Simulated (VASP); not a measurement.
# Al in VASP: notebook, part 2 of 2

VASP 6.6.1. The steps go on from the part before.

## Step 3: Single point, LDA

INCAR reads:

```
PREC = Accurate
ENCUT = 500
EDIFF = 1E-6
ISMEAR = -1
SIGMA = 0.1
LREAL = F
LASPH = T
NELM = 120
ALGO = Normal
ISIF = 2
LWAVE = F
LCHARG = F
NBANDS = 10
GGA_COMPAT = F
```

KPOINTS reads:

```
regular mesh
0
Gamma
  7 7 4
```

POSCAR reads:

```
Al
1.0
    2.8124550000      0.0000000000      0.0000000000
   -1.4062280000      2.4356580000      0.0000000000
    0.0000000000      0.0000000000      4.8668500000
Al
2
Direct
    0.6486657863      0.3230527453      0.7497465248
    0.3150599412      0.6563554753      0.2495352544
```

Potentials or basis: VASP PAW LDA potentials, release 64 (Al).

On the command line:

```
$ cat potpaw_LDA.64/Al/POTCAR > POTCAR
$ mpirun -np 1 vasp_std > vasp.out
```

OUTCAR:

```text
PREC = Accurate
   ENCUT = 500
   EDIFF = 1E-6
   ISMEAR = -1
   LREAL = F
   LASPH = T
   NELM = 120
   ISIF = 2

 ion  position               nearest neighbor table
   1  0.649  0.323  0.750-   2 2.92   2 2.92   2 2.92   2 2.93   2 2.93   2 2.93
   2  0.315  0.656  0.250-   1 2.92   1 2.92   1 2.92   1 2.93   1 2.93   1 2.93

  LATTYP: Found a hexagonal cell.
 ALAT       =     2.8124550000
 C/A-ratio  =     1.7304632430

  Lattice vectors:

 A1 = (   2.8124550000,   0.0000000000,   0.0000000000)
[... 500 lines left out ...]
------------------------ aborting loop because EDIFF is reached ----------------------------------------

  FORCE on cell =-STRESS in cart. coord.  units (eV):
  Direction    XX          YY          ZZ          XY          YZ          ZX
  --------------------------------------------------------------------------------------
  -------------------------------------------------------------------------------------
  Total       -0.2004961     -0.2004849     -1.4039451     -0.0000192      0.0000002      0.0000040
  in kB       -9.6353294     -9.6347937    -67.4700232     -0.0009213      0.0000091      0.0001901
  external PRESSURE =     -28.9133821 kB  Pullay stress =       0.0000000 kB

 VOLUME and BASIS-vectors are now :
 -----------------------------------------------------------------------------
  energy-cutoff  :      500.00
  volume of cell :       33.34
      direct lattice vectors                 reciprocal lattice vectors
     2.812455000  0.000000000  0.000000000     0.355561245  0.205283409  0.000000000
    -1.406228000  2.435658000  0.000000000     0.000000000  0.410566672  0.000000000
     0.000000000  0.000000000  4.866850000     0.000000000  0.000000000  0.205471712

 POSITION                                       TOTAL-FORCE (eV/Angst)
 -----------------------------------------------------------------------------------
      1.37006      0.78685      3.64890        -0.000520     -0.000054     -0.001896
     -0.03689      1.59866      1.21445         0.000520      0.000054      0.001896
 -----------------------------------------------------------------------------------
    total drift:                                0.000002      0.000003     -0.000001

  FREE ENERGIE OF THE ION-ELECTRON SYSTEM (eV)
  ---------------------------------------------------
  free  energy   TOTEN  =        -8.3016441559 eV

  energy  without entropy=       -8.2714978799  energy(sigma->0) =       -8.28657102
```

OSZICAR:

```text
N       E                     dE             d eps       ncg     rms          rms(c)
DAV:   1    -0.109062243322E+01   -0.10906E+01   -0.22610E+03  1980   0.459E+02
DAV:   2    -0.820604118048E+01   -0.71154E+01   -0.68665E+01  2566   0.532E+01
DAV:   3    -0.836094381521E+01   -0.15490E+00   -0.15255E+00  2560   0.630E+00
DAV:   4    -0.836151317605E+01   -0.56936E-03   -0.56926E-03  2306   0.449E-01
DAV:   5    -0.836151624913E+01   -0.30731E-05   -0.30731E-05  2398   0.342E-02    0.188E+00
DAV:   6    -0.832494090955E+01    0.36575E-01   -0.56372E-03  2162   0.335E-01    0.105E+00
DAV:   7    -0.830182083430E+01    0.23120E-01   -0.12796E-02  2120   0.495E-01    0.184E-01
DAV:   8    -0.830164471858E+01    0.17612E-03   -0.16304E-04  2652   0.700E-02    0.129E-02
DAV:   9    -0.830164415585E+01    0.56273E-06   -0.14932E-06  2256   0.662E-03
   1 F= -.83016442E+01 E0= -.82865710E+01  d E =-.301463E-01
```

Wall time 14 s (1 thread of Intel Xeon (Emerald Rapids), shared host); peak memory 0.14 GiB.

What came out:

```
Free energy            : -8.3016 eV
Pressure               : -2.9 GPa
Band gap on the k mesh : zero (bands 3 and 4 overlap by 6.27 eV)
```

Caveat: the k points lie up to 0.37 Å⁻¹ apart, too coarse for converged energies and pressures of a metal.

## Step 4: Relaxation of the atoms, LDA

INCAR reads:

```
ALGO = Normal ; EDIFF = 1E-7
EDIFFG = -0.01 ; ENCUT = 450
GGA_COMPAT = F ; IBRION = 2
ISIF = 2 ; ISMEAR = -1
LASPH = T ; LCHARG = F
LREAL = F ; LWAVE = F
NELM = 120 ; NELMIN = 4
NSW = 50 ; PREC = Accurate
SIGMA = 0.1
```

KPOINTS reads:

```
k-points
0
Gamma
  7 7 4
```

POSCAR reads:

```
Al
1.0
    2.8124550000      0.0000000000      0.0000000000
   -1.4062280000      2.4356580000      0.0000000000
    0.0000000000      0.0000000000      4.8668500000
Al
2
Direct
    0.6596007496      0.3238811224      0.7568109975
    0.3041249779      0.6555270982      0.2424707817
```

On the command line:

```
$ cat potpaw_LDA.64/Al/POTCAR > POTCAR
$ mpirun -np 1 vasp_std > vasp.out
```

Wall time 56 s (1 thread of Intel Xeon (Emerald Rapids), shared host); peak memory 0.13 GiB.

Results (log left out):

```yaml
Free_energy: -8.3017 eV
Energy_gained_by_relaxing: 3.1 meV/atom
Ionic_steps: 9
Pressure_after_relaxing: -2.9 GPa
Band_gap_on_the_k_mesh: zero (bands 3 and 4 overlap by 6.27 eV)
```

Stress tensor (GPa, compression positive):
```
-0.96  0.00  0.00
 0.00 -0.96  0.00
 0.00  0.00 -6.75
```

The path:
```
step  energy change (eV)  largest force (eV/Å)  pressure (GPa)
   1              0.0000                0.1511           -2.66
   2             -0.0020                0.1193           -2.74
   3             -0.0053                0.0410           -2.87
   4             -0.0056                0.0277           -2.88
   5             -0.0056                0.0280           -2.88
   6             -0.0058                0.0242           -2.89
   7             -0.0060                0.0126           -2.89
   8             -0.0061                0.0105           -2.89
   9             -0.0061                0.0013           -2.89
```

Final structure:
```
Al
1.0
     2.81245    0.00000    0.00000
    -1.40623    2.43566    0.00000
     0.00000    0.00000    4.86685
Al
2
Direct
  0.64836 0.32270 0.74962
  0.31537 0.65671 0.24967
```

Levels at points of the mesh, in eV from the Fermi level:
| k point | band 1 | band 2 | band 3 | band 4 | band 5 | band 6 | band 7 |
| --- | --- | --- | --- | --- | --- | --- | --- |
| (0.00, 0.00, 0.00) | -10.83 | -4.87 | -4.58 | 11.33 | 11.51 | 11.51 | 11.81 |
| (0.00, 0.00, 0.50) | -9.28 | -9.28 | 2.58 | 2.58 | 12.61 | 12.61 | 12.61 |

Caveat: the k points lie up to 0.37 Å⁻¹ apart, too coarse for converged energies and pressures of a metal.

## Step 5: Relaxation of the atoms, LDA

INCAR reads:

```
SYSTEM = Al
ALGO = Normal
EDIFF = 1E-7
EDIFFG = -0.01
ENCUT = 450
GGA = CA
GGA_COMPAT = .FALSE.
IBRION = 2
ISIF = 2
ISMEAR = -1
LASPH = .TRUE.
LCHARG = .FALSE.
LREAL = .FALSE.
LWAVE = .FALSE.
NELM = 120
NELMIN = 4
NSW = 50
PREC = Accurate
SIGMA = 0.1
```

KPOINTS reads:

```
k-points
0
G
  7 7 4
  0 0 0
```

POSCAR is that of step 4.

On the command line:

```
$ cat potpaw_LDA.64/Al/POTCAR > POTCAR
$ mpirun -np 1 vasp_std > vasp.out
```

It took 53 s on 1 thread of Intel Xeon (Emerald Rapids), shared host; peak memory 0.13 GiB.

The run converged. Its results:

* Free energy: -8.3017 eV
* Energy gained by relaxing: 3.1 meV/atom
* Ionic steps: 9
* Pressure after relaxing: -2.9 GPa
* Band gap on the k mesh: zero (bands 3 and 4 overlap by 6.27 eV)

Stress tensor (GPa, compression positive):
```
-0.96  0.00  0.00
 0.00 -0.96  0.00
 0.00  0.00 -6.75
```

Step by step:
```tsv
step	energy change (eV)	largest force (eV/Å)	pressure (GPa)
1	0.0000	0.1511	-2.66
2	-0.0020	0.1193	-2.74
3	-0.0053	0.0410	-2.87
4	-0.0056	0.0277	-2.88
5	-0.0056	0.0280	-2.88
6	-0.0058	0.0242	-2.89
7	-0.0060	0.0126	-2.89
8	-0.0061	0.0105	-2.89
9	-0.0061	0.0013	-2.89
```

Final structure:
```yaml
crystal:
  lattice:
    - [2.81245, 0.00000, 0.00000]
    - [-1.40623, 2.43566, 0.00000]
    - [0.00000, 0.00000, 4.86685]
  atoms:
    - { symbol: Al, position: [0.64836, 0.32270, 0.74962] }
    - { symbol: Al, position: [0.31537, 0.65671, 0.24967] }
```

Levels at points of the mesh, in eV from the Fermi level:
```tsv
k point	band 1	band 2	band 3	band 4	band 5	band 6	band 7
(0.00, 0.00, 0.00)	-10.83	-4.87	-4.58	11.33	11.51	11.51	11.81
(0.00, 0.00, 0.50)	-9.28	-9.28	2.58	2.58	12.61	12.61	12.61
```

Caveat: the k points lie up to 0.37 Å⁻¹ apart, too coarse for converged energies and pressures of a metal.
